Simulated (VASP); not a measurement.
Here is a VASP 6.6.1 calculation.

INCAR

```
PREC = Accurate
ENCUT = 600
EDIFF = 1E-6
ISMEAR = 0
SIGMA = 0.02
LREAL = F
LASPH = T
NELM = 120
ALGO = Normal
ISIF = 2
LWAVE = F
LCHARG = F
GGA = PE
NBANDS = 11
GGA_COMPAT = F
```

The input KPOINTS:

```
Automatic mesh
0
Gamma
  8 8 8
```

POSCAR

```
MgSe
1.0
    0.0000000000      2.9965009107      2.9965009107
    2.9965009107      0.0000000000      2.9965009107
    2.9965009107      2.9965009107      0.0000000000
Mg Se
1 1
Direct
    0.0000000000      0.0000000000      0.0000000000
    0.7500000000      0.7500000000      0.7500000000
```

Potentials or basis: VASP PAW PBE potentials, release 64 (Mg, Se).

Launch:

```bash
$ cat potpaw_PBE.64/Mg/POTCAR potpaw_PBE.64/Se/POTCAR > POTCAR
$ mpirun -np 1 vasp_std > vasp.out
```

Task: What does it give for the band gap on the k mesh?

Result: 2.54 eV.

Task: Estimate the pressure.

Result: 0.0 GPa.

The PBE single point behind this (2 atoms in its input) took 19 s (wall time) on one MPI rank of Intel Xeon Platinum 8259CL (Skylake/Cascade Lake). The host was shared with other jobs, which can slow a run.
